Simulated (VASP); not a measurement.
Wanted: the native input for a VASP 6.6.1 run.

| Item | Value |
| --- | --- |
| Task | single point |
| Functional | PBE |
| Potentials or basis | VASP PAW PBE potentials, release 64 (Be, Se) |
| Cutoff | 600 eV |
| k mesh | 4 × 4 × 4 |
| Occupations | gaussian, width 0.2 eV |
| Spin | no spin polarisation |
| Dipole correction | no |
| Further INCAR settings | ALGO = Normal; EDIFF = 1e-06; NBANDS = 19 |

The structure of Be2Se lies in POSCAR:

```
Be2Se
1.0
   -4.1675027544      4.1675027544      1.7605658142
    4.1675027544     -4.1675027544      1.7605658142
    4.1675027544      4.1675027544     -1.7605658142
Be Se
4 2
Direct
    0.8750000000      0.1250000000      0.7500000000
    0.3750000000      0.1250000000      0.2500000000
    0.8750000000      0.6250000000      0.7500000000
    0.8750000000      0.1250000000      0.2500000000
    0.7500000000      0.2500000000      0.5000000000
    0.0000000000      0.0000000000      0.0000000000
```

The cell was generated, and may not be a known phase.

The input as run:

INCAR

```
PREC = Accurate
ENCUT = 600
EDIFF = 1E-6
ISMEAR = 0
SIGMA = 0.2
LREAL = False
LASPH = True
NELM = 120
ALGO = Normal
ISIF = 2
LWAVE = False
LCHARG = False
GGA = PE
NBANDS = 19
GGA_COMPAT = False
```

KPOINTS

```
Automatic mesh
0
Gamma
  4 4 4
```

Potentials or basis: VASP PAW PBE potentials, release 64 (Be, Se).

Command:

```sh
$ cat potpaw_PBE.64/Be/POTCAR potpaw_PBE.64/Se/POTCAR > POTCAR
$ mpirun -np 1 vasp_std > vasp.out
```

It gave:

```
Pressure               : 0.6 GPa
Band gap on the k mesh : zero (bands 10 and 11 overlap by 0.32 eV)
```

Caveat: the k points lie up to 0.48 Å⁻¹ apart; semilocal functionals underestimate gaps, and a narrow one can read as zero.

It took 62 s on 1 thread of Intel(R) Xeon(R) Processor (Emerald Rapids), with other jobs on the host, peak memory 0.33 GiB.
